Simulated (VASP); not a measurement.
Set up this calculation in VASP 6.6.1, as the native input.

```
Task                   : single point
Functional             : PBE
Potentials or basis    : VASP PAW PBE potentials, release 64 (Mn_sv, O_h)
Cutoff                 : 1340 eV
k mesh                 : 9 × 9 × 9
Occupations            : fermi-dirac, width 0.02 eV
Spin                   : collinear spin, ferromagnetic start
Starting moments       : [0.45, 0.0] μB
Hubbard terms          : Mn d U = 2.8 eV
Dipole correction      : no
Further INCAR settings : ALGO = Normal; EDIFF = 1e-06; NBANDS = 22
```

The structure of MnO lies in POSCAR:

```
MnO
1.0
    0.0000000000      2.2400000000      2.2400000000
    2.2400000000      0.0000000000      2.2400000000
    2.2400000000      2.2400000000      0.0000000000
Mn O
1 1
Direct
    0.0000000000      0.0000000000      0.0000000000
    0.5000000000      0.5000000000      0.5000000000
```

One way to write it, as run:

INCAR

```
PREC = Accurate ; ENCUT = 1340
EDIFF = 1E-6 ; ISMEAR = -1
SIGMA = 0.02 ; LREAL = False
LASPH = True ; NELM = 200
ALGO = Normal ; ISIF = 2
LWAVE = False ; LCHARG = True
ISPIN = 2 ; MAGMOM = 0.45 0
LORBIT = 11 ; LMAXMIX = 4
LDAU = True ; LDAUTYPE = 2
LDAUL = 2 -1 ; LDAUU = 2.8 0
LDAUJ = 0 0 ; LDAUPRINT = 1
GGA = PE ; LELF = True
LVHAR = True ; NBANDS = 22
GGA_COMPAT = False
```

KPOINTS

```
regular mesh
0
Gamma
  9 9 9
```

Potentials or basis: VASP PAW PBE potentials, release 64 (Mn_sv, O_h).

The run is started by

```bash
$ cat potpaw_PBE.64/Mn_sv/POTCAR potpaw_PBE.64/O_h/POTCAR > POTCAR
$ mpirun -np 1 vasp_std > vasp.out
```

It gave:

The pressure is 2.2 GPa, the band gap on the k mesh is zero (filled and empty bands overlap) and the net moment is 5.00 μB per cell. The site moments are Mn +4.45; O +0.15 μB and the valence electrons inside the program's atomic spheres are Mn 12.85; O 3.34.

Caveat: a cell with one magnetic atom can't hold antiferromagnetic order, which such compounds often take.

Wall time 110 s on 1 thread of Intel(R) Xeon(R) 6975P-C (Granite Rapids), on a shared host, peak memory 0.34 GiB.
